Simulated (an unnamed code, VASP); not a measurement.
**One calculation of Si62Sb, two programs**

```
CELL_PARAMETERS angstrom
10.86000 0.00000 0.00000
0.00000 10.86000 0.00000
0.00000 0.00000 10.86000
ATOMIC_POSITIONS crystal
Si 0.50069 0.00069 0.99931
Si 0.62486 0.12514 0.12536
Si 0.74931 0.24931 0.99931
Si 0.87502 0.37453 0.12502
Si 0.74950 0.00050 0.25027
Si 0.87409 0.12521 0.37598
Si 0.00027 0.00050 0.99950
Si 0.12598 0.12521 0.12409
Si 0.25173 0.25098 0.99740
Si 0.37446 0.37554 0.12443
Si 0.49902 0.49827 0.99740
Si 0.62479 0.62402 0.12409
Si 0.74950 0.74973 0.99950
Si 0.87484 0.87516 0.12484
Si 0.24997 0.99999 0.24876
Si 0.37478 0.12477 0.37351
Si 0.49944 0.25056 0.24920
Si 0.62523 0.37522 0.37351
Si 0.75001 0.50003 0.24876
Si 0.87454 0.62556 0.37444
Si 0.49902 0.00260 0.50173
Si 0.62391 0.12609 0.62889
Si 0.74740 0.25098 0.50173
Si 0.87443 0.37554 0.62446
Si 0.74931 0.00069 0.75069
Si 0.87536 0.12514 0.87486
Si 0.99876 0.50003 0.00001
Si 0.12444 0.62556 0.12454
Si 0.24997 0.75124 0.00001
Si 0.37547 0.87498 0.12502
Si 0.99969 0.25049 0.24969
Si 0.12435 0.37635 0.37435
Si 0.24933 0.50067 0.24920
Si 0.37365 0.62565 0.37435
Si 0.49951 0.75031 0.24969
Si 0.62479 0.87591 0.37598
Si 0.99876 0.99999 0.49997
Si 0.12351 0.12477 0.62478
Si 0.24541 0.24549 0.49541
Si 0.50451 0.50459 0.49541
Si 0.62523 0.62649 0.62478
Si 0.75001 0.75124 0.49997
Si 0.87502 0.87498 0.62547
Si 0.25173 0.00260 0.74902
Si 0.37889 0.12609 0.87391
Si 0.62391 0.37111 0.87391
Si 0.74740 0.49827 0.74902
Si 0.87409 0.62402 0.87479
Si 0.99946 0.75054 0.24946
Si 0.12444 0.87546 0.37444
Si 0.99920 0.50067 0.49933
Si 0.12435 0.62565 0.62365
Si 0.24933 0.75080 0.49933
Si 0.37446 0.87557 0.62446
Si 0.99920 0.25056 0.74944
Si 0.12351 0.37522 0.87523
Si 0.24541 0.50459 0.75451
Si 0.37478 0.62649 0.87523
Si 0.49944 0.75080 0.74944
Si 0.62486 0.87464 0.87486
Si 0.99969 0.75031 0.74951
Si 0.12598 0.87591 0.87479
Sb 0.40003 0.34997 0.65003
```

Alike in both runs: functional PBE; dispersion D3(BJ); k mesh 1 × 1 × 1; occupations gaussian, width 0.02 eV; collinear spin.

The unnamed code relaxed the structure, and its values are those at the end. VASP's run is a single point on that final structure, the one shown.

|  | VASP | unnamed code |
| --- | --- | --- |
| version | VASP 6.6.1 | unnamed code |
| potentials or method | VASP PAW PBE potentials, release 64 (Si, Sb) | scalar-relativistic, plane waves, PAW |
| plane-wave cutoff (eV) | 520 | 420 |
| valence electrons in the cell | 253 | 263 |

|  | VASP | unnamed code | unnamed code less VASP |
| --- | --- | --- | --- |
| rms of the force components (eV/Å) | 0.008 | 0.006 | -0.0024 |
| net moment per atom (μB) | 0.02 | 0.02 | 0.000 |
| size of the moment on the site where the two differ most (μB) | 0.07 | 0.07 | -0.002 |

Site moments also hang on the region over which each program counts them. VASP's potentials hold 253 valence electrons a cell and the unnamed code's 263, so a difference there can come from the potentials and not from the codes.

Neither program's run includes spin-orbit coupling.

How long it took:

|  | unnamed code | VASP |
| --- | --- | --- |
| wall time | 70 s | not given |
| run on | 4 threads | 1 core |
| processor | Arm Neoverse V2 | Intel Xeon 8259CL |
| launch command | `dft run input.yaml --threads 4 --pin off --max-ram 10240MiB --backend cpu --events-out ev --progress --plain --runs-dir out` | `mpirun -np 1 vasp_gam > vasp.out` |

Each run was timed once on a host shared with other jobs, which can slow it. The unnamed code's time covers its whole relaxation, of 6 steps. The unnamed code was a development build.
